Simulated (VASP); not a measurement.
# Te2Mo (P6_3/mmc) in VASP: a series of runs

The runs below take Te2Mo through relaxation of cell and atoms, single point, with PBEsol.

Everything below comes from runs of VASP 6.6.1. Logs are shortened: lines on timing, memory, paths and dates and some standing lists are left out, and cuts for length are marked.

## (1) The cell of the first run

The structure is hexagonal, space group P6_3/mmc (No. 194). Conventional cell: a = 3.292 Å, b = 3.292 Å, c = 12.630 Å, α = 90.00°, β = 90.00°, γ = 120.00°. Within 3.5 Å of Te (site symmetry 3m) lie 3 Mo at 2.64 Å and 9 Te at 3.27 to 3.29 Å. Within 3.5 Å of Mo (site symmetry -6m2) lie 6 Te at 2.64 Å and 6 Mo at 3.29 Å.

## (2) Relaxation of cell and atoms, PBEsol, target pressure 18.75 GPa, at which the enthalpy is minimised

Contents of INCAR:

```
PREC = Accurate ; ENCUT = 500
EDIFF = 1E-7 ; ISMEAR = 0
SIGMA = 0.1 ; LREAL = False
LASPH = True ; NELM = 120
ALGO = Normal ; ISIF = 3
LWAVE = False ; LCHARG = False
GGA = PS ; IBRION = 2
NSW = 70 ; EDIFFG = -0.004
PSTRESS = 187.5 ; GGA_COMPAT = False
NELMIN = 4
```

Contents of KPOINTS:

```
regular mesh
0
Gamma
  12 12 4
```

Contents of POSCAR:

```
Te2Mo
1.0
    3.2918277321      0.0000000000      0.0000000000
   -1.6459138660      2.8508064409      0.0000000000
    0.0000000000      0.0000000000     12.6301640575
Te Mo
4 2
Direct
    0.3333333333      0.6666666667      0.6051472322
    0.6666666667      0.3333333333      0.1051472322
    0.3333333333      0.6666666667      0.8948527678
    0.6666666667      0.3333333333      0.3948527678
    0.3333333333      0.6666666667      0.2500000000
    0.6666666667      0.3333333333      0.7500000000
```

Potentials or basis: VASP PAW PBE potentials, release 64 (Te, Mo_sv).

Run with:

```sh
cat potpaw_PBE.64/Te/POTCAR potpaw_PBE.64/Mo_sv/POTCAR > POTCAR
mpirun -np 1 vasp_std > vasp.out
```

OUTCAR:

```text
PREC = Accurate
   ENCUT = 500
   EDIFF = 1E-7
   ISMEAR = 0
   LREAL = False
   LASPH = True
   NELM = 120
   ISIF = 3
   GGA = PS
   IBRION = 2
   NSW = 70
   EDIFFG = -0.004
   PSTRESS = 187.5
   NELMIN = 4

 ion  position               nearest neighbor table
   1  0.333  0.667  0.605-   6 2.64   6 2.64   6 2.64   4 3.27   4 3.27   4 3.27   3 3.66
   2  0.667  0.333  0.105-   5 2.64   5 2.64   5 2.64   3 3.27   3 3.27   3 3.27   4 3.66
   3  0.333  0.667  0.895-   6 2.64   6 2.64   6 2.64   2 3.27   2 3.27   2 3.27   1 3.66
   4  0.667  0.333  0.395-   5 2.64   5 2.64   5 2.64   1 3.27   1 3.27   1 3.27   2 3.66
   5  0.333  0.667  0.250-   2 2.64   4 2.64   2 2.64   4 2.64   2 2.64   4 2.64
   6  0.667  0.333  0.750-   1 2.64   3 2.64   1 2.64   3 2.64   1 2.64   3 2.64

  LATTYP: Found a hexagonal cell.
 ALAT       =     3.2918277321
 C/A-ratio  =     3.8368241249

  Lattice vectors:

 A1 = (   3.2918277321,   0.0000000000,   0.0000000000)
 A2 = (  -1.6459138660,   2.8508064409,   0.0000000000)
 A3 = (   0.0000000000,   0.0000000000,  12.6301640575)

Analysis of symmetry for initial positions (statically):
=====================================================================
 Subroutine PRICEL returns:
 Original cell was already a primitive cell.

 Routine SETGRP: Setting up the symmetry group for a
 hexagonal supercell.

 Subroutine GETGRP returns: Found 24 space group operations
 (whereof 12 operations were pure point group operations)
 out of a pool of 24 trial point group operations.

The static configuration has the point symmetry D_3d.
 The point group associated with its full space group is D_6h.

Analysis of symmetry for dynamics (positions and initial velocities):
=====================================================================
 Subroutine PRICEL returns:
 Original cell was already a primitive cell.

 Routine SETGRP: Setting up the symmetry group for a
 hexagonal supercell.

 Subroutine GETGRP returns: Found 24 space group operations
 (whereof 12 operations were pure point group operations)
 out of a pool of 24 trial point group operations.

The dynamic configuration has the point symmetry D_3d.
 The point group associated with its full space group is D_6h.

 Subroutine INISYM returns: Found 24 space group operations
 (whereof 12 operations are pure point group operations),
 and found     1 'primitive' translations

----------------------------------------------------------------------------------------

                                     Primitive cell

  volume of cell :     118.5261

  direct lattice vectors                    reciprocal lattice vectors
     3.291827732  0.000000000  0.000000000     0.303782604  0.175388968  0.000000000
    -1.645913866  2.850806441  0.000000000     0.000000000  0.350777936  0.000000000
     0.000000000  0.000000000 12.630164058     0.000000000  0.000000000  0.079175535

  length of vectors
     3.291827732  3.291827732 12.630164058     0.350777936  0.350777936  0.079175535

  position of ions in fractional coordinates (direct lattice)
     0.333333333  0.666666667  0.605147232
     0.666666667  0.333333333  0.105147232
     0.333333333  0.666666667  0.894852768
     0.666666667  0.333333333  0.394852768
     0.333333333  0.666666667  0.250000000
     0.666666667  0.333333333  0.750000000

  ion indices of the primitive-cell ions
   primitive index   ion index
                 1           1
                 2           2
                 3           3
                 4           4
                 5           5
                 6           6

----------------------------------------------------------------------------------------

 KPOINTS: regular mesh

Automatic generation of k-mesh.
 Grid dimensions read from file:
 generate k-points for:   12   12    4

 Generating k-lattice:

  Cartesian coordinates                     Fractional coordinates (reciprocal lattice)
     0.025315217  0.014615747  0.000000000     0.083333333  0.000000000  0.000000000
     0.000000000  0.029231495  0.000000000     0.000000000  0.083333333  0.000000000
     0.000000000  0.000000000  0.019793884     0.000000000  0.000000000  0.250000000

  Length of vectors
     0.029231495  0.029231495  0.019793884

  Shift w.r.t. Gamma in fractional coordinates (k-lattice)
     0.000000000  0.000000000  0.000000000

 Subroutine IBZKPT returns following result:
 ===========================================

 Found     57 irreducible k-points:

 Following reciprocal coordinates:
            Coordinates               Weight
  0.000000  0.000000  0.000000      1.000000
  0.083333 -0.000000  0.000000      6.000000
  0.166667 -0.000000  0.000000      6.000000
  0.250000 -0.000000  0.000000      6.000000
  0.333333 -0.000000  0.000000      6.000000
  0.416667 -0.000000  0.000000      6.000000
[... 16 lines left out ...]
  0.250000 -0.000000  0.250000     12.000000
  0.333333 -0.000000  0.250000     12.000000
 [... further k-points ...]
   k-points           NKPTS =     57   k-points in BZ     NKDIM =     57   number of bands    NBANDS=     31
   number of dos      NEDOS =    301   number of ions     NIONS =      6
   total plane-waves  NPLWV =  55296
   dimension x,y,z NGX =    24 NGY =   24 NGZ =   96
   dimension x,y,z NGXF=    48 NGYF=   48 NGZF=  192
   ions per type =               4   2
   NGX,Y,Z   is equivalent  to a cutoff of  12.12, 12.12, 12.64 a.u.
   NGXF,Y,Z  is equivalent  to a cutoff of  24.24, 24.24, 25.27 a.u.
 SYSTEM =  unknown system
   PREC   = accura    normal or accurate (medium, high low for compatibility)
   ISTART =      0    job   : 0-new  1-cont  2-samecut
   ICHARG =      2    charge: 1-file 2-atom 10-const
   ISPIN  =      1    spin polarized calculation?
   LNONCOLLINEAR =      F non collinear calculations
   LSORBIT =      F    spin-orbit coupling
   LASPH  =      T    aspherical Exc in radial PAW
   ENCUT  =  500.0 eV  36.75 Ry    6.06 a.u.   6.00  6.00 23.03*2*pi/ulx,y,z
   NELM   =    120;   NELMIN=  4; NELMDL= -5     # of ELM steps
   EDIFF  = 0.1E-06   stopping-criterion for ELM
   LREAL  =      F    real-space projection
   EDIFFG = -.4E-02   stopping-criterion for IOM
   NSW    =     70    number of steps for IOM
   IBRION =      2    ionic relax: 0-MD 1-quasi-New 2-CG
   NFREE  =      1    steps in history (QN), initial steepest desc. (CG)
   ISIF   =      3    stress and relaxation
   ISYM   =      2    0-nonsym 1-usesym 2-fastsym
   POTIM  = 0.5000    time-step for ionic-motion
   TEBEG  =    0.0;   TEEND  =   0.0 temperature during run
   PSTRESS=  187.5 pullay stress
   NELECT =      52.0000    total number of electrons
   NUPDOWN=      -1.0000    fix difference up-down
   EMIN   =  10.00;   EMAX   =-10.00  energy-range for DOS
   EFERMI =   0.00;   METHOD = LEGACY
   ISMEAR =     0;   SIGMA  =   0.10  broadening in eV -4-tet -1-fermi 0-gaus
   EFERMI_NEDOS =   21; number of points for ismear=-14 and -15
   IALGO  =     38    algorithm
   IMIX   =      4    mixing-type and parameters
     AMIX     =   0.40;   BMIX     =  1.00
     AMIX_MAG =   1.60;   BMIX_MAG =  1.00
  volume/ion in A,a.u.               =      19.75       133.31
  Fermi-wavevector in a.u.,A,eV,Ry     =   1.243955  2.350734 21.053982  1.547424
  Thomas-Fermi vector in A             =   2.378243
   LORBIT       =      0    0 simple, 1 ext, 2 COOP (PROOUT), +10 PAW based schemes
   GGA     = PS    functional components
   LHFCALC =     F    Hartree Fock is set to
   AEXX    =    0.0000 exact exchange contribution
   IVDW    =     0    specifies the selected vdW correction
   LEPSILON=     F    determine dielectric tensor
   LRPA    =     F    only Hartree local field effects (RPA)
 conjugate gradient relaxation of ions
 non-spin polarized calculation
 Gauss-broadening in eV      SIGMA  =   0.10
  energy-cutoff  :      500.00
  volume of cell :      118.53
 maximum number of plane-waves:      3048
   NGX = 13   NGY = 13   NGZ = 47

--------------------------------------- Ionic step        1  -------------------------------------------

 number of electron      52.0000005 magnetization

 Free energy of the ion-electron system (eV)
  ---------------------------------------------------
  ext. energy  EPLUGINS =         0.00000000
  ---------------------------------------------------
  free energy    TOTEN  =       -38.09978770 eV

  energy without entropy =      -38.09601611  energy(sigma->0) =      -38.09790191

------------------------ aborting loop because EDIFF is reached ----------------------------------------

  FORCE on cell =-STRESS in cart. coord.  units (eV):
  Direction    XX          YY          ZZ          XY          YZ          ZX
  --------------------------------------------------------------------------------------
  -------------------------------------------------------------------------------------
  Total       14.0165402     14.0165402     14.0765573      0.0000000      0.0000000     -0.0000000
  in kB      189.4687491    189.4687491    190.2800302      0.0000000      0.0000000     -0.0000000
  external PRESSURE =       2.2391761 kB  Pullay stress =     187.5000000 kB
[... 111 lines left out ...]
  enthalpy is  TOTEN    =       -24.2290054983 eV   P V=       13.8850673102

--------------------------------------- Ionic step        4  -------------------------------------------

 number of electron      52.0000006 magnetization

 Free energy of the ion-electron system (eV)
  ---------------------------------------------------
  ext. energy  EPLUGINS =         0.00000000
  ---------------------------------------------------
  free energy    TOTEN  =       -38.11114859 eV

  energy without entropy =      -38.10738775  energy(sigma->0) =      -38.10926817

 E-fermi :  11.9637     XC(G=0): -11.8568

 val. band max:       11.9496580824   @ k =   0.1667   0.1667   0.0000
 cond. band min:      11.9759778056   @ k =   0.0000   0.0000   0.5000
 fundamental gap:      0.0263197232
 Fermi energy:        11.9637176820

 k-point     1 :       0.0000    0.0000    0.0000
  band No.  band energies     occupation
      1     -49.0790      2.00000
      2     -49.0790      2.00000
      3     -23.4203      2.00000
      4     -23.4201      2.00000
      5     -23.1057      2.00000
      6     -23.1057      2.00000
[... 805 lines left out ...]
     30      13.5648      0.00000
     31      14.2395      0.00000

 [... further k-points ...]
[... 5 lines left out ...]
  --------------------------------------------------------------------------------------
  -------------------------------------------------------------------------------------
  Total       13.8866509     13.8866509     13.8718048      0.0000000      0.0000000     -0.0000000
  in kB      187.5610577    187.5610577    187.3605380      0.0000000      0.0000000     -0.0000000
  external PRESSURE =      -0.0057822 kB  Pullay stress =     187.5000000 kB
[... 21 lines left out ...]
  FREE ENERGIE OF THE ION-ELECTRON SYSTEM (eV)
  ---------------------------------------------------
  free  energy   TOTEN  =       -38.1111485946 eV

  energy  without entropy=      -38.1073877488  energy(sigma->0) =      -38.10926817

  enthalpy is  TOTEN    =       -24.2290182960 eV   P V=       13.8821302986

 reached required accuracy - stopping structural energy minimisation
```

It took 14 min on 1 thread of Oxide Virtual Turin-like, shared host; peak memory 0.31 GiB.

What came out:

```yaml
Free_energy: -38.1111 eV
Relaxed_volume: 19.77 Å³/atom
Relaxed_cell: a = 3.293 Å, b = 3.293 Å, c = 12.634 Å, α = 90.00°, β = 90.00°, γ = 120.00°
Space_group_after_relaxing_to_0.1_Å: P6_3/mmc (No. 194)
Energy_change_on_relaxing_the_run_minimises_the_enthalpy: -1.9 meV/atom
Ionic_steps: 4
Pressure_after_relaxing: 18.7 GPa
Largest_force_after_relaxing: 0.004 eV/Å
Band_gap_on_the_k_mesh: zero (bands 26 and 27 overlap by 0.62 eV)
```

Forces on the atoms (eV/Å):
```
Te   0.000  0.000 -0.004
Te   0.000  0.000 -0.004
Te   0.000  0.000  0.004
Te   0.000  0.000  0.004
Mo   0.000  0.000  0.000
Mo   0.000  0.000  0.000
```

The path:
```csv
step,energy change (eV),largest force (eV/Å),pressure (GPa),volume (Å³)
1,0.0000,0.0332,18.97,118.53
2,-0.0547,0.0584,18.07,119.00
3,-0.0143,0.0097,18.73,118.65
4,-0.0114,0.0039,18.75,118.62
```

Final structure:
```
Te Mo
1.0
     3.29264    0.00000    0.00000
    -1.64632    2.85151    0.00000
     0.00000    0.00000   12.63416
Te Mo
4 2
Direct
  0.33333 0.66667 0.60508
  0.66667 0.33333 0.10508
  0.33333 0.66667 0.89492
  0.66667 0.33333 0.39492
  0.33333 0.66667 0.25000
  0.66667 0.33333 0.75000
```

Caveat: the cell is relaxed towards a set pressure, so the run minimises the enthalpy, not the energy; the PAW data sets were made with another functional, which shifts forces and pressure a little; spin-orbit coupling is left out, which moves the levels of the heavy elements.

(Part 1 of 4 ends here.)

The gap in the log of VASP goes by the Fermi energy; the results here count the filled bands.